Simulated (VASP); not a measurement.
Set up this calculation in VASP 6.6.1, as the native input.

* Task: single point
* Functional: PBE
* Potentials or basis: VASP PAW PBE potentials, release 64 (K_sv, Br)
* Cutoff: 520 eV
* k mesh: 2 × 2 × 2, shifted
* Occupations: gaussian, width 0.01 eV
* Spin: collinear spin
* Dipole correction: no
* Further INCAR settings: LREAL = Auto; ALGO = Normal; EDIFF = 1e-06; NBANDS = 158

The structure of K16Br17 (a cell with a defect) lies in POSCAR:

```
K16Br17
1.0
   -6.6999344334     -6.6999344334      6.6999344334
    6.6999344334      6.6999344334      6.6999344334
   -6.6999344334      6.6999344334     -6.6999344334
K Br
16 17
Direct
    0.2677649451      0.5177649451      0.2677649451
    0.5068744646      0.5054701185      0.0000000000
    0.2554701185      0.7568744646      0.0000000000
    0.7445298815      0.5014043461      0.7445298815
    0.4931255354      0.7431255354      0.7485956539
    0.2514043461     -0.0054701185      0.7445298815
    0.0000000000      0.5054701185      0.5068744646
    0.7485956539      0.7431255354      0.4931255354
    0.4931255354     -0.0014043461      0.4931255354
    0.2554701185      0.2500000000      0.5068744646
    0.0000000000      0.7568744646      0.2554701185
    0.7445298815     -0.0054701185      0.2514043461
    0.5068744646      0.2500000000      0.2554701185
    0.0000000000     -0.0177649451      0.0000000000
    0.7322350549      0.2500000000      0.0000000000
    0.0000000000      0.2500000000      0.7322350549
    0.0000000000      0.5391864386      0.0000000000
    0.2528622896      0.5028622896      0.7539316344
    0.0000000000      0.7510693448      0.7471377104
    0.4989306552      0.4960683656      0.4989306552
    0.2460683656      0.7489306552      0.4989306552
    0.0000000000     -0.0028622896      0.5010693448
    0.7539316344      0.5028622896      0.2528622896
    0.4989306552      0.7489306552      0.2460683656
    0.2528622896      0.0039316344      0.2528622896
    0.0000000000      0.2500000000      0.2891864386
    0.7471377104      0.7510693448      0.0000000000
    0.5010693448     -0.0028622896      0.0000000000
    0.2891864386      0.2500000000      0.0000000000
    0.7108135614     -0.0391864386      0.7108135614
    0.5010693448      0.2500000000      0.7471377104
    0.7471377104      0.2500000000      0.5010693448
    0.0000000000      0.2500000000      0.0000000000
```

This cell differs from its parent crystal: with an interstitial atom, then relaxed in part.

These files were run (other wordings do the same):

INCAR

```
SYSTEM = K16Br17
ALGO = Normal ; EDIFF = 1E-6
ENCUT = 520 ; GGA = PE
ISIF = 2 ; ISMEAR = 0
ISPIN = 2 ; KPAR = 2
LASPH = .True. ; LCHARG = .False.
LORBIT = 11 ; LREAL = Auto
LWAVE = .False. ; MAGMOM = 0.111 0 0 0 0 0 0 0 0 0 0 0 0 0.111 0.111 0.111 0.111 0 0 0 0 0 0 0 0 0.111 0 0 0.111 0.111 0 0 0.111
NBANDS = 158 ; NELM = 150
PREC = Accurate ; SIGMA = 0.01
```

KPOINTS

```
Automatic mesh
0
Gamma
  2 2 2
  0.5 0.5 0.5
```

Potentials or basis: VASP PAW PBE potentials, release 64 (K_sv, Br).

Command:

```sh
$ cat potpaw_PBE.64/K_sv/POTCAR potpaw_PBE.64/Br/POTCAR > POTCAR
$ mpirun -np 4 vasp_std > vasp.out
```

It gave:

```yaml
Pressure: 0.8 GPa
Largest_force: 0.031 eV/Å
Band_gap_on_the_k_mesh: zero (filled and empty bands overlap)
Net_moment: 1.00 μB per cell
Site_moments: K +0.00; Br +0.10, +0.00, +0.29 (each value once) μB
Valence_electrons_inside_the_program's_atomic_spheres: K 7.56; Br 4.87, 4.90, 4.86 (each value once)
```

Caveat: the cell differs from its parent crystal (with an interstitial atom, then relaxed in part).

Wall time 7.6 min on 4 MPI ranks on Intel(R) Xeon(R) Platinum 8488C (Sapphire Rapids), on a shared host, peak memory 1.1 GiB a rank.
